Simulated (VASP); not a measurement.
# Si (P6/mmm) in VASP: notebook

Runs on Si. Level: LDA. Tasks: single point.

Program: VASP 6.6.1. These are calculated values, not measurements. Logs are shortened: lines on timing, memory, paths and dates and some standing lists are left out, and cuts for length are marked.

### Step 1. The cell of the first run

Symmetry: P6/mmm, No. 191, hexagonal system. Conventional cell: a = 2.608 Å, b = 2.608 Å, c = 9.583 Å, α = 90.00°, β = 90.00°, γ = 120.00°. Si (site symmetry 6mm) has 8 Si at 2.17 to 2.61 Å within 2.9 Å. Within 3.3 Å of Si (site symmetry 6mm) lie 8 Si at 2.47 to 2.61 Å.

This isn't the form of Si at room conditions, which is diamond.

### Step 2. Single point, LDA (the distance across one plane changed)

The input, INCAR:

```
ALGO = Normal
EDIFF = 1E-6
ENCUT = 520
GGA = CA
ISIF = 2
ISMEAR = 0
LASPH = T
LCHARG = F
LREAL = F
LWAVE = F
NBANDS = 16
NELM = 80
PREC = Accurate
SIGMA = 0.15
```

The input, KPOINTS:

```
k-points
0
Gamma
  26 26 6
```

The input, POSCAR:

```
Si
1.0
   -2.6084914272      0.0000000000      0.0000000000
   -1.3042457136     -2.2590198415      0.0000000000
    0.0000000000      0.0000000000      9.5830448238
Si
4
Direct
    0.0000000000      0.0000000000      0.9023921290
    0.0000000000      0.0000000000      0.1289131613
    0.0000000000      0.0000000000      0.3867394839
    0.0000000000      0.0000000000      0.6445658064
```

Potentials or basis: VASP PAW LDA potentials, release 64 (Si).

Run with:

```console
$ cat potpaw_LDA.64/Si/POTCAR > POTCAR
$ mpirun -np 1 vasp_std > vasp.out
```

OUTCAR:

```text
EDIFF = 1E-6
   ENCUT = 520
   GGA = CA
   ISIF = 2
   ISMEAR = 0
   LASPH = T
   LREAL = F
   NELM = 80
   PREC = Accurate

 ion  position               nearest neighbor table
   1  0.000  0.000  0.902-   2 2.17   4 2.47
   2  0.000  0.000  0.129-   1 2.17   3 2.47
   3  0.000  0.000  0.387-   4 2.47   2 2.47
   4  0.000  0.000  0.645-   3 2.47   1 2.47

  LATTYP: Found a hexagonal cell.
 ALAT       =     2.6084914272
 C/A-ratio  =     3.6737881229

  Lattice vectors:

 A1 = (   1.3042457136,   2.2590198415,   0.0000000000)
 A2 = (  -2.6084914272,   0.0000000000,   0.0000000000)
 A3 = (   0.0000000000,   0.0000000000,   9.5830448238)

Analysis of symmetry for initial positions (statically):
=====================================================================
 Subroutine PRICEL returns:
 Original cell was already a primitive cell.

 Routine SETGRP: Setting up the symmetry group for a
 hexagonal supercell.

 Subroutine GETGRP returns: Found 24 space group operations
 (whereof 12 operations were pure point group operations)
 out of a pool of 24 trial point group operations.

The static configuration has the point symmetry C_6v.
 The point group associated with its full space group is D_6h.

Analysis of symmetry for dynamics (positions and initial velocities):
=====================================================================
 Subroutine PRICEL returns:
 Original cell was already a primitive cell.

 Routine SETGRP: Setting up the symmetry group for a
 hexagonal supercell.

 Subroutine GETGRP returns: Found 24 space group operations
 (whereof 12 operations were pure point group operations)
 out of a pool of 24 trial point group operations.

The dynamic configuration has the point symmetry C_6v.
 The point group associated with its full space group is D_6h.

 Subroutine INISYM returns: Found 24 space group operations
 (whereof 12 operations are pure point group operations),
 and found     1 'primitive' translations

----------------------------------------------------------------------------------------

                                     Primitive cell

  volume of cell :      56.4694

  direct lattice vectors                    reciprocal lattice vectors
    -2.608491427  0.000000000  0.000000000    -0.383363345  0.221334931  0.000000000
    -1.304245714 -2.259019841  0.000000000     0.000000000 -0.442669861  0.000000000
     0.000000000  0.000000000  9.583044824     0.000000000  0.000000000  0.104350968

  length of vectors
     2.608491427  2.608491427  9.583044824     0.442669861  0.442669861  0.104350968

  position of ions in fractional coordinates (direct lattice)
     0.000000000  0.000000000  0.902392129
     0.000000000  0.000000000  0.128913161
     0.000000000  0.000000000  0.386739484
     0.000000000  0.000000000  0.644565806

  ion indices of the primitive-cell ions
   primitive index   ion index
                 1           1
                 2           2
                 3           3
                 4           4

----------------------------------------------------------------------------------------

 KPOINTS: k-points

Automatic generation of k-mesh.
 Grid dimensions read from file:
 generate k-points for:   26   26    6

 Generating k-lattice:

  Cartesian coordinates                     Fractional coordinates (reciprocal lattice)
    -0.014744744  0.008512882  0.000000000     0.038461538  0.000000000  0.000000000
     0.000000000 -0.017025764  0.000000000     0.000000000  0.038461538  0.000000000
     0.000000000  0.000000000  0.017391828     0.000000000  0.000000000  0.166666667

  Length of vectors
     0.017025764  0.017025764  0.017391828

  Shift w.r.t. Gamma in fractional coordinates (k-lattice)
     0.000000000  0.000000000  0.000000000

 Subroutine IBZKPT returns following result:
 ===========================================

 Found    280 irreducible k-points:

 Following reciprocal coordinates:
            Coordinates               Weight
  0.000000  0.000000  0.000000      1.000000
  0.038462  0.000000  0.000000      6.000000
  0.076923  0.000000  0.000000      6.000000
  0.115385  0.000000  0.000000      6.000000
  0.153846  0.000000  0.000000      6.000000
  0.192308  0.000000  0.000000      6.000000
[... 16 lines left out ...]
  0.384615  0.038462  0.000000     12.000000
  0.423077  0.038462  0.000000     12.000000
 [... further k-points ...]
   k-points           NKPTS =    280   k-points in BZ     NKDIM =    280   number of bands    NBANDS=     16
   number of dos      NEDOS =    301   number of ions     NIONS =      4
   total plane-waves  NPLWV =  28800
   dimension x,y,z NGX =    20 NGY =   20 NGZ =   72
   dimension x,y,z NGXF=    40 NGYF=   40 NGZF=  144
   ions per type =               4
   NGX,Y,Z   is equivalent  to a cutoff of  12.75, 12.75, 12.49 a.u.
   NGXF,Y,Z  is equivalent  to a cutoff of  25.49, 25.49, 24.98 a.u.
 SYSTEM =  unknown system
   PREC   = accura    normal or accurate (medium, high low for compatibility)
   ISTART =      0    job   : 0-new  1-cont  2-samecut
   ICHARG =      2    charge: 1-file 2-atom 10-const
   ISPIN  =      1    spin polarized calculation?
   LNONCOLLINEAR =      F non collinear calculations
   LSORBIT =      F    spin-orbit coupling
   LASPH  =      T    aspherical Exc in radial PAW
   ENCUT  =  520.0 eV  38.22 Ry    6.18 a.u.   4.85  4.85 17.82*2*pi/ulx,y,z
   NELM   =     80;   NELMIN=  2; NELMDL= -5     # of ELM steps
   EDIFF  = 0.1E-05   stopping-criterion for ELM
   LREAL  =      F    real-space projection
   EDIFFG = 0.1E-04   stopping-criterion for IOM
   NSW    =      0    number of steps for IOM
   IBRION =     -1    ionic relax: 0-MD 1-quasi-New 2-CG
   NFREE  =      0    steps in history (QN), initial steepest desc. (CG)
   ISIF   =      2    stress and relaxation
   ISYM   =      2    0-nonsym 1-usesym 2-fastsym
   POTIM  = 0.5000    time-step for ionic-motion
   TEBEG  =    0.0;   TEEND  =   0.0 temperature during run
   PSTRESS=    0.0 pullay stress
   NELECT =      16.0000    total number of electrons
   NUPDOWN=      -1.0000    fix difference up-down
   EMIN   =  10.00;   EMAX   =-10.00  energy-range for DOS
   EFERMI =   0.00;   METHOD = LEGACY
   ISMEAR =     0;   SIGMA  =   0.15  broadening in eV -4-tet -1-fermi 0-gaus
   EFERMI_NEDOS =   21; number of points for ismear=-14 and -15
   IALGO  =     38    algorithm
   IMIX   =      4    mixing-type and parameters
     AMIX     =   0.40;   BMIX     =  1.00
     AMIX_MAG =   1.60;   BMIX_MAG =  1.00
  volume/ion in A,a.u.               =      14.12        95.27
  Fermi-wavevector in a.u.,A,eV,Ry     =   1.075253  2.031933 15.730623  1.156168
  Thomas-Fermi vector in A             =   2.211104
   LORBIT       =      0    0 simple, 1 ext, 2 COOP (PROOUT), +10 PAW based schemes
   GGA     = CA    functional components
   LHFCALC =     F    Hartree Fock is set to
   AEXX    =    0.0000 exact exchange contribution
   IVDW    =     0    specifies the selected vdW correction
   LEPSILON=     F    determine dielectric tensor
   LRPA    =     F    only Hartree local field effects (RPA)
 non-spin polarized calculation
 Gauss-broadening in eV      SIGMA  =   0.15
  energy-cutoff  :      520.00
  volume of cell :       56.47
 maximum number of plane-waves:      1556
   NGX =  9   NGY =  9   NGZ = 35

 number of electron      16.0000000 magnetization

 Free energy of the ion-electron system (eV)
  ---------------------------------------------------
  ext. energy  EPLUGINS =         0.00000000
  ---------------------------------------------------
  free energy    TOTEN  =       -22.65830774 eV

  energy without entropy =      -22.63847092  energy(sigma->0) =      -22.64838933

 E-fermi :  10.1672     XC(G=0): -11.2960

 val. band max:       10.1614714146   @ k =   0.5000   0.0385   0.3333
 cond. band min:      10.1681266163   @ k =   0.3077   0.0769   0.3333
 fundamental gap:      0.0066552017
 Fermi energy:        10.1671538004

 k-point     1 :       0.0000    0.0000    0.0000
  band No.  band energies     occupation
      1      -4.4144      2.00000
      2      -2.9271      2.00000
      3      -2.4677      2.00000
      4       1.1413      2.00000
      5       2.7906      2.00000
      6       9.1175      2.00000
[... 8 lines left out ...]
     15      21.7845      0.00000
     16      22.1793      0.00000

 k-point     2 :       0.0385    0.0000    0.0000
  band No.  band energies     occupation
      1      -4.3727      2.00000
      2      -2.8856      2.00000
      3      -2.4261      2.00000
      4       1.1828      2.00000
      5       2.8292      2.00000
      6       9.1511      2.00000
[... 8 lines left out ...]
     15      21.4463      0.00000
     16      22.1985      0.00000

 k-point     3 :       0.0769    0.0000    0.0000
  band No.  band energies     occupation
      1      -4.2476      2.00000
      2      -2.7611      2.00000
      3      -2.3015      2.00000
      4       1.3070      2.00000
      5       2.9448      2.00000
      6       9.2508      2.00000
[... 8 lines left out ...]
     15      20.8003      0.00000
     16      22.2303      0.00000

 k-point     4 :       0.1154    0.0000    0.0000
  band No.  band energies     occupation
      1      -4.0394      2.00000
      2      -2.5539      2.00000
      3      -2.0940      2.00000
      4       1.5138      2.00000
      5       3.1371      2.00000
      6       9.4127      2.00000
[... 8 lines left out ...]
     15      20.1238      0.00000
     16      21.1057      0.00000
[... 324 lines left out ...]
 k-point    22 :       0.3462    0.0385    0.0000
  band No.  band energies     occupation
      1      -1.3999      2.00000
      2       0.0719      2.00000
      3       0.5357      2.00000
      4       4.1208      2.00000
      5       5.5256      2.00000
      6       7.9673      2.00000
[... 8 lines left out ...]
     15      16.8192      0.00000
     16      17.9190      0.00000

 k-point    23 :       0.3846    0.0385    0.0000
  band No.  band energies     occupation
      1      -0.6681      2.00000
      2       0.8000      2.00000
      3       1.2654      2.00000
      4       4.8386      2.00000
      5       6.1350      2.00000
      6       6.6885      2.00000
[... 8 lines left out ...]
     15      16.5684      0.00000
     16      17.6829      0.00000

 k-point    24 :       0.4231    0.0385    0.0000
  band No.  band energies     occupation
      1       0.1366      2.00000
      2       1.6013      2.00000
      3       2.0694      2.00000
      4       5.4201      2.00000
      5       5.6233      2.00000
      6       6.6966      2.00000
[... 8 lines left out ...]
     15      16.4213      0.00000
     16      17.5000      0.00000

 [... further k-points ...]
[... 5 lines left out ...]
  --------------------------------------------------------------------------------------
  -------------------------------------------------------------------------------------
  Total        0.7598581      0.7598581      5.2746054     -0.0000000      0.0000000      0.0000000
  in kB       21.5590734     21.5590734    149.6537412     -0.0000000      0.0000000      0.0000000
  external PRESSURE =      64.2572960 kB  Pullay stress =       0.0000000 kB

 VOLUME and BASIS-vectors are now :
 -----------------------------------------------------------------------------
  energy-cutoff  :      520.00
  volume of cell :       56.47
      direct lattice vectors                 reciprocal lattice vectors
    -2.608491427  0.000000000  0.000000000    -0.383363345  0.221334931  0.000000000
    -1.304245714 -2.259019841  0.000000000     0.000000000 -0.442669861  0.000000000
     0.000000000  0.000000000  9.583044824     0.000000000  0.000000000  0.104350968

 POSITION                                       TOTAL-FORCE (eV/Angst)
 -----------------------------------------------------------------------------------
      0.00000      0.00000      8.64766         0.000000     -0.000000     -2.586106
      0.00000      0.00000      1.23538        -0.000000      0.000000      2.586106
      0.00000      0.00000      3.70614         0.000000      0.000000      0.154403
      0.00000      0.00000      6.17690        -0.000000     -0.000000     -0.154403
 -----------------------------------------------------------------------------------
    total drift:                                0.000000      0.000000     -0.000015

  FREE ENERGIE OF THE ION-ELECTRON SYSTEM (eV)
  ---------------------------------------------------
  free  energy   TOTEN  =       -22.6583077373 eV

  energy  without entropy=      -22.6384709186  energy(sigma->0) =      -22.64838933
```

Wall time 2.8 min (1 thread of AMD EPYC 9R14 (Zen 4), shared host); peak memory 0.25 GiB.

Results:

```yaml
Free_energy: -22.6583 eV
Pressure: 6.4 GPa
Largest_force: 2.586 eV/Å
Band_gap_on_the_k_mesh: zero (bands 8 and 9 overlap by 10.42 eV)
```

Forces on the atoms (eV/Å):
```
Si   0.000  0.000 -2.586
Si   0.000  0.000  2.586
Si   0.000  0.000  0.154
Si   0.000  0.000 -0.154
```

Caveat: the cell differs from its parent crystal (the distance across one plane changed); the stress differs along the axes, from 2 to 15 GPa; forces of over 1 eV/Å act on the atoms, so gaps and moduli don't describe the material at rest.

### Step 3. Single point, LDA (the distance across one plane changed)

The input, INCAR:

```
ALGO = Normal
EDIFF = 1E-7
ENCUT = 520
GGA = CA
ISIF = 2
ISMEAR = 0
LASPH = True
LCHARG = False
LREAL = False
LWAVE = False
NBANDS = 16
NELM = 60
PREC = Accurate
SIGMA = 0.15
```

KPOINTS is that of step 2.

The input, POSCAR:

```
Si
1.0
   -2.6084914272      0.0000000000      0.0000000000
   -1.3042457136     -2.2590198415      0.0000000000
    0.0000000000      0.0000000000      9.7330448238
Si
4
Direct
    0.0000000000      0.0000000000      0.8884849888
    0.0000000000      0.0000000000      0.1269264270
    0.0000000000      0.0000000000      0.3807792809
    0.0000000000      0.0000000000      0.6346321348
```

Potentials or basis: VASP PAW LDA potentials, release 64 (Si).

Run with:

```console
$ cat potpaw_LDA.64/Si/POTCAR > POTCAR
$ mpirun -np 1 vasp_std > vasp.out
```

It took 2.9 min on 1 thread of AMD EPYC 9R14 (Zen 4), shared host; peak memory 0.25 GiB.

The run converged. Its results:

```
Free energy            : -22.9056 eV
Pressure               : 2.5 GPa
Largest force          : 0.885 eV/Å
Band gap on the k mesh : zero (bands 8 and 9 overlap by 10.35 eV)
```

Forces in eV/Å, atoms in the order of the input:
```
Si   0.000  0.000 -0.885
Si   0.000  0.000  0.885
Si   0.000  0.000  0.072
Si   0.000  0.000 -0.072
```

Stress tensor (GPa, compression positive):
```
1.61 0.00 0.00
0.00 1.61 0.00
0.00 0.00 4.40
```

Levels at points of the mesh, in eV from the Fermi level:
```
           k point  band 5  band 6  band 7  band 8  band 9  band 10  band 11  band 12
(0.00, 0.00, 0.00)   -7.33   -1.16   -0.93    7.61    8.36    10.24    10.24    11.32
(0.50, 0.00, 0.00)   -5.69   -5.48   -2.89   -2.20   -1.80     1.40     4.02     4.32
(0.00, 0.00, 0.50)   -4.95   -4.75    3.17    3.46   10.41    10.41    10.70    10.70
(0.50, 0.00, 0.50)   -4.60   -4.32   -4.16   -3.92    0.85     1.14     3.21     3.35
```

Caveat: the cell differs from its parent crystal (the distance across one plane changed).

[end of part 1 of 2]
